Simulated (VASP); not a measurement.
# LiH (Fm-3m) in VASP: a series of runs, part 2 of 2

VASP 6.6.1. The steps go on from the part before.

## Step 3: Single point, LDA

This run uses another cell than the first one, of 7.48 Å³/atom, 0.760 times its volume.

INCAR

```
PREC = Accurate
ENCUT = 750
EDIFF = 1E-6
ISMEAR = 0
SIGMA = 0.02
LREAL = F
LASPH = T
NELM = 120
ALGO = Normal
ISIF = 2
LWAVE = F
LCHARG = F
NBANDS = 9
GGA_COMPAT = F
```

KPOINTS

```
Automatic mesh
0
Gamma
  10 10 10
```

POSCAR

```
LiH
1.0
    0.0000000000      1.9556735388      1.9556735388
    1.9556735388      0.0000000000      1.9556735388
    1.9556735388      1.9556735388      0.0000000000
Li H
1 1
Direct
    0.0000000000      0.0000000000      0.0000000000
    0.5000000000      0.5000000000      0.5000000000
```

Potentials or basis: VASP PAW LDA potentials, release 64 (Li_sv, H).

Started as:

```
$ cat potpaw_LDA.64/Li_sv/POTCAR potpaw_LDA.64/H/POTCAR > POTCAR
$ mpirun -np 1 vasp_std > vasp.out
```

OUTCAR:

```text
PREC = Accurate
   ENCUT = 750
   EDIFF = 1E-6
   ISMEAR = 0
   LREAL = F
   LASPH = T
   NELM = 120
   ISIF = 2

 ion  position               nearest neighbor table
   1  0.000  0.000  0.000-
   2  0.500  0.500  0.500-

  LATTYP: Found a face centered cubic cell.
 ALAT       =     3.9113470776

  Lattice vectors:

 A1 = (   0.0000000000,   1.9556735388,   1.9556735388)
 A2 = (   1.9556735388,   0.0000000000,   1.9556735388)
 A3 = (   1.9556735388,   1.9556735388,   0.0000000000)

Analysis of symmetry for initial positions (statically):
=====================================================================
 Subroutine PRICEL returns:
 Original cell was already a primitive cell.

 Routine SETGRP: Setting up the symmetry group for a
 face centered cubic supercell.

 Subroutine GETGRP returns: Found 48 space group operations
 (whereof 48 operations were pure point group operations)
 out of a pool of 48 trial point group operations.

The static configuration has the point symmetry O_h .

Analysis of symmetry for dynamics (positions and initial velocities):
=====================================================================
 Subroutine PRICEL returns:
 Original cell was already a primitive cell.

 Routine SETGRP: Setting up the symmetry group for a
 face centered cubic supercell.

 Subroutine GETGRP returns: Found 48 space group operations
 (whereof 48 operations were pure point group operations)
 out of a pool of 48 trial point group operations.

The dynamic configuration has the point symmetry O_h .

 Subroutine INISYM returns: Found 48 space group operations
 (whereof 48 operations are pure point group operations),
 and found     1 'primitive' translations

----------------------------------------------------------------------------------------

                                     Primitive cell

  volume of cell :      14.9596

  direct lattice vectors                    reciprocal lattice vectors
     0.000000000  1.955673539  1.955673539    -0.255666393  0.255666393  0.255666393
     1.955673539  0.000000000  1.955673539     0.255666393 -0.255666393  0.255666393
     1.955673539  1.955673539  0.000000000     0.255666393  0.255666393 -0.255666393

  length of vectors
     2.765740042  2.765740042  2.765740042     0.442827183  0.442827183  0.442827183

  position of ions in fractional coordinates (direct lattice)
     0.000000000  0.000000000  0.000000000
     0.500000000  0.500000000  0.500000000

  ion indices of the primitive-cell ions
   primitive index   ion index
                 1           1
                 2           2

----------------------------------------------------------------------------------------

 KPOINTS: Automatic mesh

Automatic generation of k-mesh.
 Grid dimensions read from file:
 generate k-points for:   10   10   10

 Generating k-lattice:

  Cartesian coordinates                     Fractional coordinates (reciprocal lattice)
    -0.025566639  0.025566639  0.025566639     0.100000000  0.000000000  0.000000000
     0.025566639 -0.025566639  0.025566639     0.000000000  0.100000000  0.000000000
     0.025566639  0.025566639 -0.025566639     0.000000000  0.000000000  0.100000000

  Length of vectors
     0.044282718  0.044282718  0.044282718

  Shift w.r.t. Gamma in fractional coordinates (k-lattice)
     0.000000000  0.000000000  0.000000000

 Subroutine IBZKPT returns following result:
 ===========================================

 Found     47 irreducible k-points:

 Following reciprocal coordinates:
            Coordinates               Weight
  0.000000  0.000000  0.000000      1.000000
  0.100000  0.000000  0.000000      8.000000
  0.200000  0.000000  0.000000      8.000000
  0.300000  0.000000  0.000000      8.000000
  0.400000  0.000000  0.000000      8.000000
  0.500000  0.000000  0.000000      4.000000
[... 16 lines left out ...]
  0.300000  0.300000  0.000000      6.000000
  0.400000  0.300000  0.000000     24.000000
 [... further k-points ...]
   k-points           NKPTS =     47   k-points in BZ     NKDIM =     47   number of bands    NBANDS=      9
   number of dos      NEDOS =    301   number of ions     NIONS =      2
   total plane-waves  NPLWV =  21952
   dimension x,y,z NGX =    28 NGY =   28 NGZ =   28
   dimension x,y,z NGXF=    56 NGYF=   56 NGZF=   56
   ions per type =               1   1
   NGX,Y,Z   is equivalent  to a cutoff of  16.83, 16.83, 16.83 a.u.
   NGXF,Y,Z  is equivalent  to a cutoff of  33.66, 33.66, 33.66 a.u.
 SYSTEM =  unknown system
   PREC   = accura    normal or accurate (medium, high low for compatibility)
   ISTART =      0    job   : 0-new  1-cont  2-samecut
   ICHARG =      2    charge: 1-file 2-atom 10-const
   ISPIN  =      1    spin polarized calculation?
   LNONCOLLINEAR =      F non collinear calculations
   LSORBIT =      F    spin-orbit coupling
   LASPH  =      T    aspherical Exc in radial PAW
   ENCUT  =  750.0 eV  55.12 Ry    7.42 a.u.   6.18  6.18  6.18*2*pi/ulx,y,z
   NELM   =    120;   NELMIN=  2; NELMDL= -5     # of ELM steps
   EDIFF  = 0.1E-05   stopping-criterion for ELM
   LREAL  =      F    real-space projection
   EDIFFG = 0.1E-04   stopping-criterion for IOM
   NSW    =      0    number of steps for IOM
   IBRION =     -1    ionic relax: 0-MD 1-quasi-New 2-CG
   NFREE  =      0    steps in history (QN), initial steepest desc. (CG)
   ISIF   =      2    stress and relaxation
   ISYM   =      2    0-nonsym 1-usesym 2-fastsym
   POTIM  = 0.5000    time-step for ionic-motion
   TEBEG  =    0.0;   TEEND  =   0.0 temperature during run
   PSTRESS=    0.0 pullay stress
   NELECT =       4.0000    total number of electrons
   NUPDOWN=      -1.0000    fix difference up-down
   EMIN   =  10.00;   EMAX   =-10.00  energy-range for DOS
   EFERMI =   0.00;   METHOD = LEGACY
   ISMEAR =     0;   SIGMA  =   0.02  broadening in eV -4-tet -1-fermi 0-gaus
   EFERMI_NEDOS =   21; number of points for ismear=-14 and -15
   IALGO  =     38    algorithm
   IMIX   =      4    mixing-type and parameters
     AMIX     =   0.40;   BMIX     =  1.00
     AMIX_MAG =   1.60;   BMIX_MAG =  1.00
  volume/ion in A,a.u.               =       7.48        50.48
  Fermi-wavevector in a.u.,A,eV,Ry     =   1.054683  1.993061 15.134515  1.112355
  Thomas-Fermi vector in A             =   2.189852
   LORBIT       =      0    0 simple, 1 ext, 2 COOP (PROOUT), +10 PAW based schemes
   GGA     = CA    functional components
   LHFCALC =     F    Hartree Fock is set to
   AEXX    =    0.0000 exact exchange contribution
   IVDW    =     0    specifies the selected vdW correction
   LEPSILON=     F    determine dielectric tensor
   LRPA    =     F    only Hartree local field effects (RPA)
 non-spin polarized calculation
 Gauss-broadening in eV      SIGMA  =   0.02
  energy-cutoff  :      750.00
  volume of cell :       14.96
 maximum number of plane-waves:       725
 NGX is ok and might be reduce to    28
   NGX = 13   NGY = 13   NGZ = 13

 number of electron       4.0000000 magnetization

 Free energy of the ion-electron system (eV)
  ---------------------------------------------------
  ext. energy  EPLUGINS =         0.00000000
  ---------------------------------------------------
  free energy    TOTEN  =        -6.49622617 eV

  energy without entropy =       -6.49622617  energy(sigma->0) =       -6.49622617

 E-fermi :   0.7923     XC(G=0):  -9.0514

 val. band max:        0.5734310800   @ k =   0.5000   0.5000   0.0000
 cond. band min:       3.1101031043   @ k =   0.5000   0.5000   0.0000
 fundamental gap:      2.5366720243
 Fermi energy:         0.7923219884

 k-point     1 :       0.0000    0.0000    0.0000
  band No.  band energies     occupation
      1     -42.8387      2.00000
      2      -5.2716      2.00000
      3      17.6644      0.00000
      4      18.7252      0.00000
      5      18.7252      0.00000
      6      18.7252      0.00000
      7      23.7049      0.00000
      8      23.7049      0.00000
      9      23.7049      0.00000

 k-point     2 :       0.1000    0.0000    0.0000
  band No.  band energies     occupation
      1     -42.8321      2.00000
      2      -5.0926      2.00000
      3      15.7387      0.00000
      4      18.0421      0.00000
      5      18.3171      0.00000
      6      18.3171      0.00000
      7      23.1408      0.00000
      8      24.5776      0.00000
      9      24.5776      0.00000
[... 253 lines left out ...]
 k-point    24 :       0.4000    0.3000    0.0000
  band No.  band energies     occupation
      1     -42.7661      2.00000
      2      -2.0429      2.00000
      3       7.2487      0.00000
      4      11.0075      0.00000
      5      12.3511      0.00000
      6      17.1089      0.00000
      7      18.6727      0.00000
      8      31.3181      0.00000
      9      31.5781      0.00000

 [... further k-points ...]
[... 5 lines left out ...]
  --------------------------------------------------------------------------------------
  -------------------------------------------------------------------------------------
  Total       -0.0226686     -0.0226686     -0.0226686      0.0000000     -0.0000000     -0.0000000
  in kB       -2.4278171     -2.4278171     -2.4278171      0.0000000     -0.0000000     -0.0000000
  external PRESSURE =      -2.4278171 kB  Pullay stress =       0.0000000 kB

 VOLUME and BASIS-vectors are now :
 -----------------------------------------------------------------------------
  energy-cutoff  :      750.00
  volume of cell :       14.96
      direct lattice vectors                 reciprocal lattice vectors
     0.000000000  1.955673539  1.955673539    -0.255666393  0.255666393  0.255666393
     1.955673539  0.000000000  1.955673539     0.255666393 -0.255666393  0.255666393
     1.955673539  1.955673539  0.000000000     0.255666393  0.255666393 -0.255666393

 POSITION                                       TOTAL-FORCE (eV/Angst)
 -----------------------------------------------------------------------------------
      0.00000      0.00000      0.00000         0.000000      0.000000      0.000000
      1.95567      1.95567      1.95567        -0.000000     -0.000000     -0.000000
 -----------------------------------------------------------------------------------
    total drift:                                0.000000      0.000000      0.000000

  FREE ENERGIE OF THE ION-ELECTRON SYSTEM (eV)
  ---------------------------------------------------
  free  energy   TOTEN  =        -6.4962261697 eV

  energy  without entropy=       -6.4962261697  energy(sigma->0) =       -6.49622617
```

OSZICAR:

```text
N       E                     dE             d eps       ncg     rms          rms(c)
DAV:   1    -0.481075284783E+00   -0.48108E+00   -0.18123E+03   846   0.508E+02
DAV:   2    -0.667696787370E+01   -0.61959E+01   -0.61633E+01  1197   0.675E+01
DAV:   3    -0.675481098530E+01   -0.77843E-01   -0.77803E-01  1048   0.668E+00
DAV:   4    -0.675506920426E+01   -0.25822E-03   -0.25817E-03  1136   0.366E-01
DAV:   5    -0.675507009328E+01   -0.88902E-06   -0.88900E-06  1086   0.168E-02    0.286E+00
DAV:   6    -0.656150888886E+01    0.19356E+00   -0.16505E-01   949   0.121E+00    0.141E+00
DAV:   7    -0.649549720990E+01    0.66012E-01   -0.20036E-01  1034   0.147E+00    0.204E-01
DAV:   8    -0.649629053717E+01   -0.79333E-03   -0.37245E-03   957   0.443E-01    0.466E-02
DAV:   9    -0.649622632114E+01    0.64216E-04   -0.21659E-04  1085   0.608E-02    0.554E-03
DAV:  10    -0.649622616967E+01    0.15147E-06   -0.55851E-06   981   0.188E-02
   1 F= -.64962262E+01 E0= -.64962262E+01  d E =-.322439E-56
```

Wall time 17 s (1 thread of Intel Xeon 8259CL, shared host); peak memory 0.13 GiB.

Results:

```yaml
Free_energy: -6.4962 eV
Pressure: -0.2 GPa
Band_gap_on_the_k_mesh: 2.54 eV, direct
```

Levels at points of the mesh, in eV from the valence-band top:
```
           k point  band 1  band 2  band 3  band 4  band 5  band 6
(0.00, 0.00, 0.00)  -43.41   -5.85   17.09   18.15   18.15   18.15
(0.50, 0.00, 0.00)  -43.34   -2.99    4.81   14.17   16.64   16.64
(0.50, 0.50, 0.00)  -43.32    0.00    2.54   10.74   10.74   14.11
```

A k mesh can miss the band edges.
